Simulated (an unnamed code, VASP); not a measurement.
## One calculation of Y, two programs

```
Y
1.0
     0.04970    2.50985    2.50985
     2.50985    0.04970    2.50985
     2.50985    2.50985    0.04970
Y
1
Cartesian
  0.0000 0.0000 0.0000
```

Change from the starting cell: equal xy, yz and zx shear strains of +2 %, crystal datasets.

Alike in both runs: task electric field gradients; functional LDA; k mesh 13 × 13 × 13; occupations fermi-dirac, width 0.05 eV; no spin polarisation.

|  | VASP | unnamed code |
| --- | --- | --- |
| version | VASP 6.6.1 | unnamed code |
| potentials or method | VASP PAW LDA potentials, release 64 (Y_sv), cutoff 520 eV | all-electron PAW with datasets made for the crystal, scalar-relativistic |

|  | VASP | unnamed code | unnamed code less VASP |
| --- | --- | --- | --- |
| pressure (GPa) | -1.8 | -1.7 | +0.12 |
| traceless stress, the component that is largest in VASP (GPa) | -0.68 | -0.68 | -0.002 |
| size of Vzz on the site where it differs most (V/Å²) | 13.5 | 13.8 | +0.32 |

LDA's correlation is that of Perdew and Zunger in VASP and of Perdew and Wang (1992) in the unnamed code. The unnamed code ran all-electron here, and VASP with PAW potentials.

Run times:

|  | VASP | unnamed code |
| --- | --- | --- |
| wall time | not given | 8.8 s |
| run on | 1 core | 1 thread |
| processor | AMD EPYC 9R45 (Zen 5) | Arm Neoverse V2 |
| launch command | `mpirun -np 1 vasp_std > vasp.out` | `dft run input.yaml --threads 1 --pin off --max-ram 3072MiB --backend cpu --events-out ev --progress --plain --runs-dir out` |

Each run was timed once on a shared host, so it is rough. A run may also have computed things that aren't shown. The unnamed code was a development build. These times show the scale of the cost.
